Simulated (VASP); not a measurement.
# TaN (Pm) in VASP: a series of runs

Runs on TaN. Level: r2SCAN. Tasks: single point.

Everything below comes from runs of VASP 6.6.1. Logs are shortened: lines on timing, memory, paths and dates and some standing lists are left out, and cuts for length are marked.

## (1) The cell of the first run

Symmetry: Pm, No. 6, monoclinic system. The conventional cell has a = 2.871 Å, b = 2.883 Å, c = 2.939 Å, α = 90.00°, β = 117.73°, γ = 90.00°. Ta (site symmetry m) has 6 N at 2.20 to 2.26 Å and 8 Ta at 2.87 to 3.01 Å within 3.1 Å. N (site symmetry m) has 6 Ta at 2.20 to 2.26 Å and 8 N at 2.87 to 3.01 Å within 3.1 Å.

## (2) Single point, r2SCAN (strain +0.0525 x Voigt [0, 0, 0, 0, 0, 1])

File POSCAR:

```
TaN
1.0
    2.9379988584      0.0771224700      0.0000000000
   -1.4022094110      2.5058204127      0.0000000000
    0.0000000000      0.0000000000      2.8830000000
Ta N
1 1
Direct
    0.3333333333      0.6666666667      0.5000000000
    0.0000000000      0.0000000000      0.0000000000
```

File INCAR.step1:

```
PREC = Accurate
ENCUT = 520
ISMEAR = 0
SIGMA = 0.15
LREAL = False
LASPH = True
NELM = 60
NBANDS = 15
GGA = PE
ALGO = Normal
EDIFF = 1E-4
LWAVE = True
LCHARG = False
```

File INCAR.step2:

```
PREC = Accurate
ENCUT = 520
EDIFF = 1E-6
ISMEAR = 0
SIGMA = 0.15
LREAL = False
LASPH = True
NELM = 60
ALGO = Normal
ISIF = 2
LWAVE = False
LCHARG = False
METAGGA = R2SCAN
LMIXTAU = True
NBANDS = 15
ISTART = 1
```

File KPOINTS:

```
Automatic mesh
0
Gamma
  18 18 16
```

Potentials or basis: VASP PAW PBE potentials, release 64 (Ta_pv, N).

Command:

```console
> cat potpaw_PBE.64/Ta_pv/POTCAR potpaw_PBE.64/N/POTCAR > POTCAR
> cp INCAR.step1 INCAR
> mpirun -np 1 vasp_std > vasp.out
> cp INCAR.step2 INCAR
> mpirun -np 1 vasp_std > vasp.out
```

OUTCAR:

```text
PREC = Accurate
   ENCUT = 520
   EDIFF = 1E-6
   ISMEAR = 0
   LREAL = False
   LASPH = True
   NELM = 60
   ISIF = 2
   METAGGA = R2SCAN
   ISTART = 1

 ion  position               nearest neighbor table
   1  0.333  0.667  0.500-   2 2.20   2 2.20   2 2.23   2 2.23   2 2.26   2 2.26
   2  0.000  0.000  0.000-   1 2.20   1 2.20   1 2.23   1 2.23   1 2.26   1 2.26

  Warning from LATTYP: Monoclinic adjustment (A1->A3, A2->A1, A3->A2)!
  LATTYP: Found a simple monoclinic cell.
 ALAT       =     2.8714677733
 B/A-ratio  =     1.0040161435
 C/A-ratio  =     1.0235221666
 COS(beta)  =    -0.4652573269

  Lattice vectors:

 A1 = (  -1.4022094110,   2.5058204127,   0.0000000000)
 A2 = (   0.0000000000,   0.0000000000,   2.8830000000)
 A3 = (   2.9379988584,   0.0771224700,   0.0000000000)

Analysis of symmetry for initial positions (statically):
=====================================================================
 Subroutine PRICEL returns:
 Original cell was already a primitive cell.

 Routine SETGRP: Setting up the symmetry group for a
 simple monoclinic supercell.

 Subroutine GETGRP returns: Found  2 space group operations
 (whereof  2 operations were pure point group operations)
 out of a pool of  4 trial point group operations.

The static configuration has the point symmetry C_1h.

Analysis of symmetry for dynamics (positions and initial velocities):
=====================================================================
 Subroutine PRICEL returns:
 Original cell was already a primitive cell.

 Routine SETGRP: Setting up the symmetry group for a
 simple monoclinic supercell.

 Subroutine GETGRP returns: Found  2 space group operations
 (whereof  2 operations were pure point group operations)
 out of a pool of  4 trial point group operations.

The dynamic configuration has the point symmetry C_1h.

 Subroutine INISYM returns: Found  2 space group operations
 (whereof  2 operations are pure point group operations),
 and found     1 'primitive' translations

----------------------------------------------------------------------------------------

                                     Primitive cell

  volume of cell :      21.5367

  direct lattice vectors                    reciprocal lattice vectors
     2.937998858  0.077122470  0.000000000     0.335440444  0.187706088  0.000000000
    -1.402209411  2.505820413  0.000000000    -0.010323962  0.393293804  0.000000000
     0.000000000  0.000000000  2.883000000     0.000000000  0.000000000  0.346860909

  length of vectors
[... 94 lines left out ...]
   NUPDOWN=      -1.0000    fix difference up-down
   EMIN   =  10.00;   EMAX   =-10.00  energy-range for DOS
   EFERMI =   0.00;   METHOD = LEGACY
   ISMEAR =     0;   SIGMA  =   0.15  broadening in eV -4-tet -1-fermi 0-gaus
   EFERMI_NEDOS =   21; number of points for ismear=-14 and -15
   IALGO  =     38    algorithm
   IMIX   =      4    mixing-type and parameters
     AMIX     =   0.40;   BMIX     =  1.00
     AMIX_MAG =   1.60;   BMIX_MAG =  1.00
  volume/ion in A,a.u.               =      10.77        72.67
  Fermi-wavevector in a.u.,A,eV,Ry     =   1.482706  2.801908 29.911289  2.198418
  Thomas-Fermi vector in A             =   2.596459
   LORBIT       =      0    0 simple, 1 ext, 2 COOP (PROOUT), +10 PAW based schemes
   METAGGA = R2SCAN    functional components
   LHFCALC =     F    Hartree Fock is set to
   AEXX    =    0.0000 exact exchange contribution
   IVDW    =     0    specifies the selected vdW correction
   LEPSILON=     F    determine dielectric tensor
   LRPA    =     F    only Hartree local field effects (RPA)
 non-spin polarized calculation
 Gauss-broadening in eV      SIGMA  =   0.15
  energy-cutoff  :      520.00
  volume of cell :       21.54
 maximum number of plane-waves:       595
 NGX is ok and might be reduce to    24

 number of electron      15.9999999 magnetization

 Free energy of the ion-electron system (eV)
  ---------------------------------------------------
  ext. energy  EPLUGINS =         0.00000000
  ---------------------------------------------------
  free energy    TOTEN  =       -60.35114244 eV

  energy without entropy =      -60.35068886  energy(sigma->0) =      -60.35091565

 E-fermi :   8.1545     XC(G=0): -14.3512

 val. band max:        8.1208385931   @ k =  -0.0556   0.0556   0.3125
 cond. band min:       8.1717728253   @ k =  -0.0556   0.1111   0.5000
 fundamental gap:      0.0509342322
 Fermi energy:         8.1544566790

 k-point     1 :       0.0000    0.0000    0.0000
  band No.  band energies     occupation
      1     -27.9135      2.00000
      2     -27.7057      2.00000
      3     -27.5863      2.00000
      4     -10.5859      2.00000
      5       3.0407      2.00000
      6       3.6365      2.00000
      7       3.9535      2.00000
      8       5.0631      2.00000
      9      10.7029      0.00000
     10      11.6308      0.00000
     11      12.3581      0.00000
     12      12.3598      0.00000
     13      12.5877      0.00000
     14      18.8472      0.00000
[... 401 lines left out ...]
      2     -27.8437      2.00000
      3     -27.7119      2.00000
      4      -9.4930      2.00000
      5       0.9783      2.00000
      6       3.7254      2.00000
      7       4.3275      2.00000
      8       4.8740      2.00000
      9      10.4145      0.00000
     10      11.9684      0.00000
     11      12.6500      0.00000
     12      13.6104      0.00000
     13      13.9924      0.00000
     14      18.8471      0.00000
     15      22.2419      0.00000

 [... further k-points ...]

------------------------ aborting loop because EDIFF is reached ----------------------------------------

  FORCE on cell =-STRESS in cart. coord.  units (eV):
  Direction    XX          YY          ZZ          XY          YZ          ZX
  --------------------------------------------------------------------------------------
  -------------------------------------------------------------------------------------
  Total        0.2205111      0.3325683      0.3108561     -1.7308645      0.0000000      0.0000000
  in kB       16.4044588     24.7407135     23.1254856   -128.7640110      0.0000000      0.0000000
  external PRESSURE =      21.4235526 kB  Pullay stress =       0.0000000 kB

 VOLUME and BASIS-vectors are now :
 -----------------------------------------------------------------------------
  energy-cutoff  :      520.00
  volume of cell :       21.54
      direct lattice vectors                 reciprocal lattice vectors
     2.937998858  0.077122470  0.000000000     0.335440444  0.187706088  0.000000000
    -1.402209411  2.505820413  0.000000000    -0.010323962  0.393293804  0.000000000
     0.000000000  0.000000000  2.883000000     0.000000000  0.000000000  0.346860909

 POSITION                                       TOTAL-FORCE (eV/Angst)
 -----------------------------------------------------------------------------------
      0.04453      1.69625      1.44150         0.078227     -0.019488      0.000000
      0.00000      0.00000      0.00000        -0.078227      0.019488      0.000000
 -----------------------------------------------------------------------------------
    total drift:                               -0.000519     -0.000095      0.000000

  FREE ENERGIE OF THE ION-ELECTRON SYSTEM (eV)
  ---------------------------------------------------
  free  energy   TOTEN  =       -60.3511424430 eV

  energy  without entropy=      -60.3506888649  energy(sigma->0) =      -60.35091565
```

OUTCAR.step1:

```text
PREC = Accurate
   ENCUT = 520
   ISMEAR = 0
   LREAL = False
   LASPH = True
[... 658 lines left out ...]
      0.04453      1.69625      1.44150         0.111406     -0.021681      0.000000
      0.00000      0.00000      0.00000        -0.111406      0.021681      0.000000
 -----------------------------------------------------------------------------------
    total drift:                                0.000060     -0.000080      0.000000

  FREE ENERGIE OF THE ION-ELECTRON SYSTEM (eV)
  ---------------------------------------------------
  free  energy   TOTEN  =       -22.3970905855 eV

  energy  without entropy=      -22.3964416845  energy(sigma->0) =      -22.39676614
```

Wall time 14 min (1 thread of Intel Xeon 6975P-C (Granite Rapids), shared host); peak memory 0.56 GiB.

Results:

```
Free energy            : -60.3511 eV
Pressure               : 2.1 GPa
Largest force          : 0.081 eV/Å
Band gap on the k mesh : zero (bands 8 and 9 overlap by 0.05 eV)
```

Forces in eV/Å, atoms in the order of the input:
```
Ta   0.078 -0.019  0.000
N   -0.078  0.019  0.000
```

Caveat: the cell differs from its parent crystal (strain +0.0525 x Voigt [0, 0, 0, 0, 0, 1]); the PAW data sets were made with another functional, which shifts forces and pressure a little; spin-orbit coupling is left out, which moves the levels of the heavy elements.

## (3) Single point, r2SCAN (strain -0.0300 x Voigt [0, 0, 0, 0, 0, 1])

File POSCAR:

```
TaN
1.0
    2.9379988584     -0.0440699829      0.0000000000
   -1.5071651539      2.5664166391      0.0000000000
    0.0000000000      0.0000000000      2.8830000000
Ta N
1 1
Direct
    0.3333333333      0.6666666667      0.5000000000
    0.0000000000      0.0000000000      0.0000000000
```

File INCAR.step1:

```
  PREC = Accurate
  ENCUT = 520
  ISMEAR = 0
  SIGMA = 0.15
  LREAL = False
  LASPH = True
  NELM = 60
  NBANDS = 15
  GGA = PE
  ALGO = Normal
  EDIFF = 1E-4
  LWAVE = True
  LCHARG = False
```

File INCAR.step2:

```
  PREC = Accurate
  ENCUT = 520
  EDIFF = 1E-7
  ISMEAR = 0
  SIGMA = 0.15
  LREAL = False
  LASPH = True
  NELM = 60
  ALGO = Normal
  ISIF = 2
  LWAVE = False
  LCHARG = True
  METAGGA = R2SCAN
  LMIXTAU = True
  LELF = True
  LVHAR = True
  NBANDS = 15
  ISTART = 1
```

KPOINTS is that of step 2.

Potentials or basis: VASP PAW PBE potentials, release 64 (Ta_pv, N).

Command:

```console
> cat potpaw_PBE.64/Ta_pv/POTCAR potpaw_PBE.64/N/POTCAR > POTCAR
> cp INCAR.step1 INCAR
> mpirun -np 1 vasp_std > vasp.out
> cp INCAR.step2 INCAR
> mpirun -np 1 vasp_std > vasp.out
```

OUTCAR:

```text
PREC = Accurate
   ENCUT = 520
   EDIFF = 1E-7
   ISMEAR = 0
   LREAL = False
   LASPH = True
   NELM = 60
   ISIF = 2
   METAGGA = R2SCAN
   ISTART = 1

 ion  position               nearest neighbor table
   1  0.333  0.667  0.500-   2 2.21   2 2.21   2 2.23   2 2.23   2 2.24   2 2.24
   2  0.000  0.000  0.000-   1 2.21   1 2.21   1 2.23   1 2.23   1 2.24   1 2.24

  LATTYP: Found a simple monoclinic cell.
 ALAT       =     2.8999168512
 B/A-ratio  =     0.9941664358
 C/A-ratio  =     1.0132460741
 COS(beta)  =    -0.4803040536

  Lattice vectors:

 A1 = (   1.4308337045,   2.5223466562,   0.0000000000)
 A2 = (   0.0000000000,   0.0000000000,  -2.8830000000)
 A3 = (  -2.9379988584,   0.0440699829,   0.0000000000)

Analysis of symmetry for initial positions (statically):
=====================================================================
 Subroutine PRICEL returns:
 Original cell was already a primitive cell.

 Routine SETGRP: Setting up the symmetry group for a
 simple monoclinic supercell.

 Subroutine GETGRP returns: Found  2 space group operations
 (whereof  2 operations were pure point group operations)
 out of a pool of  4 trial point group operations.

The static configuration has the point symmetry C_1h.

Analysis of symmetry for dynamics (positions and initial velocities):
=====================================================================
 Subroutine PRICEL returns:
 Original cell was already a primitive cell.

 Routine SETGRP: Setting up the symmetry group for a
 simple monoclinic supercell.

 Subroutine GETGRP returns: Found  2 space group operations
 (whereof  2 operations were pure point group operations)
 out of a pool of  4 trial point group operations.

The dynamic configuration has the point symmetry C_1h.

 Subroutine INISYM returns: Found  2 space group operations
 (whereof  2 operations are pure point group operations),
 and found     1 'primitive' translations

----------------------------------------------------------------------------------------

                                     Primitive cell

  volume of cell :      21.5467

  direct lattice vectors                    reciprocal lattice vectors
     2.937998858 -0.044069983  0.000000000     0.343392664  0.201662290  0.000000000
    -1.507165154  2.566416639  0.000000000     0.005896669  0.393111250  0.000000000
     0.000000000  0.000000000  2.883000000     0.000000000  0.000000000  0.346860909

  length of vectors
     2.938329365  2.976246154  2.883000000     0.398228830  0.393155473  0.346860909

  position of ions in fractional coordinates (direct lattice)
     0.333333333  0.666666667  0.500000000
     0.000000000  0.000000000  0.000000000

  ion indices of the primitive-cell ions
   primitive index   ion index
                 1           1
                 2           2

----------------------------------------------------------------------------------------

 KPOINTS: Automatic mesh

Automatic generation of k-mesh.
 Grid dimensions read from file:
 generate k-points for:   18   18   16

 Generating k-lattice:

[... 41 lines left out ...]
 -0.277778  0.055556  0.000000      2.000000
 [... further k-points ...]
   k-points           NKPTS =   1476   k-points in BZ     NKDIM =   1476   number of bands    NBANDS=     15
   number of dos      NEDOS =    301   number of ions     NIONS =      2
   total plane-waves  NPLWV =  13824
   dimension x,y,z NGX =    24 NGY =   24 NGZ =   24
   dimension x,y,z NGXF=    48 NGYF=   48 NGZF=   48
   ions per type =               1   1
   NGX,Y,Z   is equivalent  to a cutoff of  13.58, 13.41, 13.84 a.u.
   NGXF,Y,Z  is equivalent  to a cutoff of  27.16, 26.81, 27.68 a.u.
 SYSTEM =  unknown system
   PREC   = accura    normal or accurate (medium, high low for compatibility)
   ISTART =      1    job   : 0-new  1-cont  2-samecut
   ICHARG =      0    charge: 1-file 2-atom 10-const
   ISPIN  =      1    spin polarized calculation?
   LNONCOLLINEAR =      F non collinear calculations
   LSORBIT =      F    spin-orbit coupling
   LASPH  =      T    aspherical Exc in radial PAW
   ENCUT  =  520.0 eV  38.22 Ry    6.18 a.u.   5.46  5.53  5.36*2*pi/ulx,y,z
   NELM   =     60;   NELMIN=  2; NELMDL=  0     # of ELM steps
   EDIFF  = 0.1E-06   stopping-criterion for ELM
   LREAL  =      F    real-space projection
   EDIFFG = 0.1E-05   stopping-criterion for IOM
   NSW    =      0    number of steps for IOM
   IBRION =     -1    ionic relax: 0-MD 1-quasi-New 2-CG
   NFREE  =      0    steps in history (QN), initial steepest desc. (CG)
   ISIF   =      2    stress and relaxation
   ISYM   =      2    0-nonsym 1-usesym 2-fastsym
   POTIM  = 0.5000    time-step for ionic-motion
   TEBEG  =    0.0;   TEEND  =   0.0 temperature during run
   PSTRESS=    0.0 pullay stress
   NELECT =      16.0000    total number of electrons
   NUPDOWN=      -1.0000    fix difference up-down
   EMIN   =  10.00;   EMAX   =-10.00  energy-range for DOS
   EFERMI =   0.00;   METHOD = LEGACY
   ISMEAR =     0;   SIGMA  =   0.15  broadening in eV -4-tet -1-fermi 0-gaus
   EFERMI_NEDOS =   21; number of points for ismear=-14 and -15
   IALGO  =     38    algorithm
   IMIX   =      4    mixing-type and parameters
     AMIX     =   0.40;   BMIX     =  1.00
     AMIX_MAG =   1.60;   BMIX_MAG =  1.00
  volume/ion in A,a.u.               =      10.77        72.70
  Fermi-wavevector in a.u.,A,eV,Ry     =   1.482477  2.801475 29.902032  2.197737
  Thomas-Fermi vector in A             =   2.596258
   LORBIT       =      0    0 simple, 1 ext, 2 COOP (PROOUT), +10 PAW based schemes
   METAGGA = R2SCAN    functional components
   LHFCALC =     F    Hartree Fock is set to
   AEXX    =    0.0000 exact exchange contribution
   IVDW    =     0    specifies the selected vdW correction
   LEPSILON=     F    determine dielectric tensor
   LRPA    =     F    only Hartree local field effects (RPA)
 non-spin polarized calculation
 Gauss-broadening in eV      SIGMA  =   0.15
  energy-cutoff  :      520.00
  volume of cell :       21.55
 maximum number of plane-waves:       597
 NGX is ok and might be reduce to    24

 number of electron      15.9999999 magnetization

 Free energy of the ion-electron system (eV)
  ---------------------------------------------------
  ext. energy  EPLUGINS =         0.00000000
  ---------------------------------------------------
  free energy    TOTEN  =       -60.38151451 eV

  energy without entropy =      -60.38106506  energy(sigma->0) =      -60.38128978

 E-fermi :   8.1922     XC(G=0): -14.3490

 val. band max:        8.1331768912   @ k =   0.0556  -0.0000   0.3125
 cond. band min:       8.2112675776   @ k =   0.0556  -0.0000   0.5000
 fundamental gap:      0.0780906864
 Fermi energy:         8.1921870780

 k-point     1 :       0.0000    0.0000    0.0000
  band No.  band energies     occupation
      1     -27.9193      2.00000
      2     -27.6913      2.00000
      3     -27.6232      2.00000
      4     -10.5887      2.00000
      5       3.1894      2.00000
      6       3.5640      2.00000
      7       3.8581      2.00000
      8       5.0698      2.00000
      9      10.7047      0.00000
     10      11.7708      0.00000
     11      12.1900      0.00000
     12      12.3901      0.00000
     13      12.5213      0.00000
     14      18.8317      0.00000
[... 401 lines left out ...]
      2     -27.8402      2.00000
      3     -27.8298      2.00000
      4      -9.4348      2.00000
      5       1.1039      2.00000
      6       3.7259      2.00000
      7       4.0080      2.00000
      8       5.0915      2.00000
      9      10.4329      0.00000
     10      11.6872      0.00000
     11      12.3836      0.00000
     12      13.6841      0.00000
     13      14.0236      0.00000
     14      18.8317      0.00000
     15      22.4278      0.00000

 [... further k-points ...]

------------------------ aborting loop because EDIFF is reached ----------------------------------------

  FORCE on cell =-STRESS in cart. coord.  units (eV):
  Direction    XX          YY          ZZ          XY          YZ          ZX
  --------------------------------------------------------------------------------------
  -------------------------------------------------------------------------------------
  Total        0.1709480      0.2014284      0.2880637      0.9629302      0.0000000      0.0000000
  in kB       12.7114155     14.9778842     21.4199413     71.6019104      0.0000000      0.0000000
  external PRESSURE =      16.3697470 kB  Pullay stress =       0.0000000 kB

 VOLUME and BASIS-vectors are now :
 -----------------------------------------------------------------------------
  energy-cutoff  :      520.00
  volume of cell :       21.55
      direct lattice vectors                 reciprocal lattice vectors
     2.937998858 -0.044069983  0.000000000     0.343392664  0.201662290  0.000000000
    -1.507165154  2.566416639  0.000000000     0.005896669  0.393111250  0.000000000
     0.000000000  0.000000000  2.883000000     0.000000000  0.000000000  0.346860909

 POSITION                                       TOTAL-FORCE (eV/Angst)
 -----------------------------------------------------------------------------------
     -0.02544      1.69625      1.44150        -0.043465     -0.005806      0.000000
      0.00000      0.00000      0.00000         0.043465      0.005806      0.000000
 -----------------------------------------------------------------------------------
    total drift:                                0.000316      0.000173      0.000000

  FREE ENERGIE OF THE ION-ELECTRON SYSTEM (eV)
  ---------------------------------------------------
  free  energy   TOTEN  =       -60.3815145064 eV

  energy  without entropy=      -60.3810650629  energy(sigma->0) =      -60.38128978
```

Run time: 16 min. Hardware: 1 thread of Intel Xeon 6975P-C (Granite Rapids), shared host; peak memory 0.56 GiB.

Results:

```yaml
Free_energy: -60.3815 eV
Pressure: 1.6 GPa
Largest_force: 0.044 eV/Å
Band_gap_on_the_k_mesh: zero (bands 8 and 9 overlap by 0.16 eV)
```

Forces in eV/Å, atoms in the order of the input:
```
Ta  -0.043 -0.006  0.000
N    0.043  0.006  0.000
```

Stress tensor (GPa, compression positive):
```
1.27 7.16 0.00
7.16 1.50 0.00
0.00 0.00 2.14
```

Caveat: the cell differs from its parent crystal (strain -0.0300 x Voigt [0, 0, 0, 0, 0, 1]); the PAW data sets were made with another functional, which shifts forces and pressure a little; spin-orbit coupling is left out, which moves the levels of the heavy elements.

The gap in the log of VASP goes by the Fermi energy; the results here count the filled bands.